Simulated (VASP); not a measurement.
# Al in VASP: single point with PBE

Aim: the single point of Al with PBE.

Program: VASP 6.6.1. These are calculated values, not measurements. Logs are shortened: lines on timing, memory, paths and dates and some standing lists are left out, and cuts for length are marked.

## (1) The cell of the first run

The cell holds a sublattice, 1 atom: a = 2.998 Å, b = 2.998 Å, c = 2.998 Å, α = 90.00°, β = 90.00°, γ = 90.00°.

## (2) Single point, PBE

INCAR

```
SYSTEM = Al
  PREC = Accurate
  ENCUT = 400
  EDIFF = 1E-6
  ISMEAR = 0
  SIGMA = 0.1
  LREAL = .FALSE.
  LASPH = .TRUE.
  NELM = 120
  ALGO = Normal
  ISIF = 2
  LWAVE = .FALSE.
  LCHARG = .FALSE.
  GGA = PE
  NBANDS = 8
  GGA_COMPAT = .FALSE.
```

KPOINTS

```
Automatic mesh
0
G
  12 12 12
  0 0 0
```

POSCAR

```
Al
1.0
    2.9975090000      0.0000000000      0.0000000000
    0.0000000000      2.9975090000      0.0000000000
    0.0000000000      0.0000000000      2.9975090000
Al
1
Direct
    0.0000000000      0.0000000000      0.0000000000
```

Potentials or basis: VASP PAW PBE potentials, release 64 (Al).

Command:

```sh
> cat potpaw_PBE.64/Al/POTCAR > POTCAR
> mpirun -np 1 vasp_std > vasp.out
```

OUTCAR:

```text
SYSTEM = Al
   PREC = Accurate
   ENCUT = 400
   EDIFF = 1E-6
   ISMEAR = 0
   LREAL = .FALSE.
   LASPH = .TRUE.
   NELM = 120
   ISIF = 2
   GGA = PE

 ion  position               nearest neighbor table
   1  0.000  0.000  0.000-

  LATTYP: Found a simple cubic cell.
 ALAT       =     2.9975090000

  Lattice vectors:

 A1 = (   2.9975090000,   0.0000000000,   0.0000000000)
 A2 = (   0.0000000000,   2.9975090000,   0.0000000000)
 A3 = (   0.0000000000,   0.0000000000,   2.9975090000)

Analysis of symmetry for initial positions (statically):
=====================================================================
 Subroutine PRICEL returns:
 Original cell was already a primitive cell.

 Routine SETGRP: Setting up the symmetry group for a
 simple cubic supercell.

 Subroutine GETGRP returns: Found 48 space group operations
 (whereof 48 operations were pure point group operations)
 out of a pool of 48 trial point group operations.

The static configuration has the point symmetry O_h .

Analysis of symmetry for dynamics (positions and initial velocities):
=====================================================================
 Subroutine PRICEL returns:
 Original cell was already a primitive cell.

 Routine SETGRP: Setting up the symmetry group for a
 simple cubic supercell.

 Subroutine GETGRP returns: Found 48 space group operations
 (whereof 48 operations were pure point group operations)
 out of a pool of 48 trial point group operations.

The dynamic configuration has the point symmetry O_h .

 Subroutine INISYM returns: Found 48 space group operations
 (whereof 48 operations are pure point group operations),
 and found     1 'primitive' translations

----------------------------------------------------------------------------------------

                                     Primitive cell

  volume of cell :      26.9328

  direct lattice vectors                    reciprocal lattice vectors
     2.997509000  0.000000000  0.000000000     0.333610341  0.000000000  0.000000000
     0.000000000  2.997509000  0.000000000     0.000000000  0.333610341  0.000000000
     0.000000000  0.000000000  2.997509000     0.000000000  0.000000000  0.333610341

  length of vectors
     2.997509000  2.997509000  2.997509000     0.333610341  0.333610341  0.333610341

  position of ions in fractional coordinates (direct lattice)
     0.000000000  0.000000000  0.000000000

  ion indices of the primitive-cell ions
   primitive index   ion index
                 1           1

----------------------------------------------------------------------------------------

 KPOINTS: Automatic mesh

Automatic generation of k-mesh.
 Grid dimensions read from file:
 generate k-points for:   12   12   12

 Generating k-lattice:

  Cartesian coordinates                     Fractional coordinates (reciprocal lattice)
     0.027800862  0.000000000  0.000000000     0.083333333  0.000000000  0.000000000
     0.000000000  0.027800862  0.000000000     0.000000000  0.083333333  0.000000000
     0.000000000  0.000000000  0.027800862     0.000000000  0.000000000  0.083333333

  Length of vectors
     0.027800862  0.027800862  0.027800862

  Shift w.r.t. Gamma in fractional coordinates (k-lattice)
     0.000000000  0.000000000  0.000000000

 Subroutine IBZKPT returns following result:
 ===========================================

 Found     84 irreducible k-points:

 Following reciprocal coordinates:
            Coordinates               Weight
  0.000000  0.000000  0.000000      1.000000
  0.083333  0.000000  0.000000      6.000000
  0.166667  0.000000  0.000000      6.000000
  0.250000  0.000000  0.000000      6.000000
  0.333333  0.000000  0.000000      6.000000
  0.416667  0.000000  0.000000      6.000000
[... 16 lines left out ...]
  0.333333  0.333333  0.000000     12.000000
  0.416667  0.333333  0.000000     24.000000
 [... further k-points ...]
   k-points           NKPTS =     84   k-points in BZ     NKDIM =     84   number of bands    NBANDS=      8
   number of dos      NEDOS =    301   number of ions     NIONS =      1
   total plane-waves  NPLWV =   8000
   dimension x,y,z NGX =    20 NGY =   20 NGZ =   20
   dimension x,y,z NGXF=    40 NGYF=   40 NGZF=   40
   ions per type =               1
   NGX,Y,Z   is equivalent  to a cutoff of  11.09, 11.09, 11.09 a.u.
   NGXF,Y,Z  is equivalent  to a cutoff of  22.18, 22.18, 22.18 a.u.
 SYSTEM =  Al
   PREC   = accura    normal or accurate (medium, high low for compatibility)
   ISTART =      0    job   : 0-new  1-cont  2-samecut
   ICHARG =      2    charge: 1-file 2-atom 10-const
   ISPIN  =      1    spin polarized calculation?
   LNONCOLLINEAR =      F non collinear calculations
   LSORBIT =      F    spin-orbit coupling
   LASPH  =      T    aspherical Exc in radial PAW
   ENCUT  =  400.0 eV  29.40 Ry    5.42 a.u.   4.89  4.89  4.89*2*pi/ulx,y,z
   NELM   =    120;   NELMIN=  2; NELMDL= -5     # of ELM steps
   EDIFF  = 0.1E-05   stopping-criterion for ELM
   LREAL  =      F    real-space projection
   EDIFFG = 0.1E-04   stopping-criterion for IOM
   NSW    =      0    number of steps for IOM
   IBRION =     -1    ionic relax: 0-MD 1-quasi-New 2-CG
   NFREE  =      0    steps in history (QN), initial steepest desc. (CG)
   ISIF   =      2    stress and relaxation
   ISYM   =      2    0-nonsym 1-usesym 2-fastsym
   POTIM  = 0.5000    time-step for ionic-motion
   TEBEG  =    0.0;   TEEND  =   0.0 temperature during run
   PSTRESS=    0.0 pullay stress
   NELECT =       3.0000    total number of electrons
   NUPDOWN=      -1.0000    fix difference up-down
   EMIN   =  10.00;   EMAX   =-10.00  energy-range for DOS
   EFERMI =   0.00;   METHOD = LEGACY
   ISMEAR =     0;   SIGMA  =   0.10  broadening in eV -4-tet -1-fermi 0-gaus
   EFERMI_NEDOS =   21; number of points for ismear=-14 and -15
   IALGO  =     38    algorithm
   IMIX   =      4    mixing-type and parameters
     AMIX     =   0.40;   BMIX     =  1.00
     AMIX_MAG =   1.60;   BMIX_MAG =  1.00
  volume/ion in A,a.u.               =      26.93       181.75
  Fermi-wavevector in a.u.,A,eV,Ry     =   0.787689  1.488516  8.441788  0.620454
  Thomas-Fermi vector in A             =   1.892480
   LORBIT       =      0    0 simple, 1 ext, 2 COOP (PROOUT), +10 PAW based schemes
   GGA     = PE    functional components
   LHFCALC =     F    Hartree Fock is set to
   AEXX    =    0.0000 exact exchange contribution
   IVDW    =     0    specifies the selected vdW correction
   LEPSILON=     F    determine dielectric tensor
   LRPA    =     F    only Hartree local field effects (RPA)
 non-spin polarized calculation
 Gauss-broadening in eV      SIGMA  =   0.10
  energy-cutoff  :      400.00
  volume of cell :       26.93
 maximum number of plane-waves:       512
 NGX is ok and might be reduce to    20
   NGX =  9   NGY =  9   NGZ =  9

 number of electron       3.0000000 magnetization

 Free energy of the ion-electron system (eV)
  ---------------------------------------------------
  ext. energy  EPLUGINS =         0.00000000
  ---------------------------------------------------
  free energy    TOTEN  =        -3.14018392 eV

  energy without entropy =       -3.13834967  energy(sigma->0) =       -3.13926680

 E-fermi :   3.4157     XC(G=0):  -8.4466

 val. band max:        3.3605392742   @ k =   0.4167   0.4167   0.0833
 cond. band min:       3.4416336325   @ k =   0.5000   0.5000   0.1667
 fundamental gap:      0.0810943583
 Fermi energy:         3.4157363249

 k-point     1 :       0.0000    0.0000    0.0000
  band No.  band energies     occupation
      1      -4.6094      2.00000
      2      10.6093      0.00000
      3      10.6093      0.00000
      4      10.6093      0.00000
      5      10.7496      0.00000
      6      10.7496      0.00000
      7      15.5630      0.00000
      8      23.6354      0.00000

 k-point     2 :       0.0833    0.0000    0.0000
  band No.  band energies     occupation
      1      -4.4983      2.00000
      2       8.5498      0.00000
      3      10.7034      0.00000
      4      10.7034      0.00000
      5      10.8425      0.00000
      6      12.5515      0.00000
      7      16.0805      0.00000
      8      22.6989      0.00000

 k-point     3 :       0.1667    0.0000    0.0000
  band No.  band energies     occupation
      1      -4.1666      2.00000
      2       6.4504      0.00000
      3      10.9834      0.00000
      4      10.9834      0.00000
      5      11.1154      0.00000
      6      13.8053      0.00000
      7      17.6646      0.00000
      8      20.9717      0.00000

 k-point     4 :       0.2500    0.0000    0.0000
  band No.  band energies     occupation
      1      -3.6199      2.00000
      2       4.4863      0.00000
      3      11.4397      0.00000
      4      11.4397      0.00000
      5      11.5444      0.00000
      6      14.6962      0.00000
      7      19.2232      0.00000
      8      19.2232      0.00000

 k-point     5 :       0.3333    0.0000    0.0000
  band No.  band energies     occupation
      1      -2.8733      2.00000
      2       2.7117      2.00000
      3      12.0441      0.00000
      4      12.0441      0.00000
      5      12.0720      0.00000
      6      15.5791      0.00000
      7      17.6540      0.00000
      8      17.6540      0.00000
[... 177 lines left out ...]
 k-point    22 :       0.5000    0.2500    0.0000
  band No.  band energies     occupation
      1      -0.3725      2.00000
      2       1.2894      2.00000
      3       7.3333      0.00000
      4       9.8688      0.00000
      5      13.8461      0.00000
      6      16.3536      0.00000
      7      16.6517      0.00000
      8      18.6767      0.00000

 k-point    23 :       0.3333    0.3333    0.0000
  band No.  band energies     occupation
      1      -1.1409      2.00000
      2       3.8992      0.00000
      3       4.8145      0.00000
      4      10.1246      0.00000
      5      13.4429      0.00000
      6      15.9175      0.00000
      7      18.7542      0.00000
      8      19.1154      0.00000

 k-point    24 :       0.4167    0.3333    0.0000
  band No.  band energies     occupation
      1      -0.2448      2.00000
      2       2.7651      2.00000
      3       5.1998      0.00000
      4       8.7607      0.00000
      5      14.0793      0.00000
      6      16.7327      0.00000
      7      17.7136      0.00000
      8      19.4269      0.00000

 [... further k-points ...]

------------------------ aborting loop because EDIFF is reached ----------------------------------------

  FORCE on cell =-STRESS in cart. coord.  units (eV):
  Direction    XX          YY          ZZ          XY          YZ          ZX
  --------------------------------------------------------------------------------------
  -------------------------------------------------------------------------------------
  Total       -1.4192040     -1.4192040     -1.4192040      0.0000000      0.0000000      0.0000000
  in kB      -84.4255543    -84.4255543    -84.4255543      0.0000000      0.0000000      0.0000000
  external PRESSURE =     -84.4255543 kB  Pullay stress =       0.0000000 kB

 VOLUME and BASIS-vectors are now :
 -----------------------------------------------------------------------------
  energy-cutoff  :      400.00
  volume of cell :       26.93
      direct lattice vectors                 reciprocal lattice vectors
     2.997509000  0.000000000  0.000000000     0.333610341  0.000000000  0.000000000
     0.000000000  2.997509000  0.000000000     0.000000000  0.333610341  0.000000000
     0.000000000  0.000000000  2.997509000     0.000000000  0.000000000  0.333610341

 POSITION                                       TOTAL-FORCE (eV/Angst)
 -----------------------------------------------------------------------------------
      0.00000      0.00000      0.00000         0.000000      0.000000      0.000000
 -----------------------------------------------------------------------------------
    total drift:                                0.000000     -0.000000     -0.000000

  FREE ENERGIE OF THE ION-ELECTRON SYSTEM (eV)
  ---------------------------------------------------
  free  energy   TOTEN  =        -3.1401839186 eV

  energy  without entropy=       -3.1383496743  energy(sigma->0) =       -3.13926680
```

Wall time 4.6 s (1 thread of AMD EPYC 7R13 (Zen 3), shared host); peak memory 0.09 GiB.

What came out:

- Free energy: -3.1402 eV
- Pressure: -8.4 GPa
- Band gap on the k mesh: zero (an odd number of electrons rules out a gap without spin polarisation)

Levels at points of the mesh, in eV from the Fermi level:
| k point | band 1 | band 2 | band 3 | band 4 | band 5 | band 6 |
| --- | --- | --- | --- | --- | --- | --- |
| (0.00, 0.00, 0.00) | -8.03 | 7.19 | 7.19 | 7.19 | 7.33 | 7.33 |
| (0.50, 0.00, 0.00) | -4.79 | -3.03 | 9.37 | 9.64 | 9.64 | 12.44 |
| (0.50, 0.50, 0.00) | -1.23 | -0.37 | -0.37 | 2.72 | 12.00 | 14.49 |
| (0.50, 0.50, 0.50) | 2.13 | 2.13 | 2.13 | 3.39 | 5.45 | 5.45 |
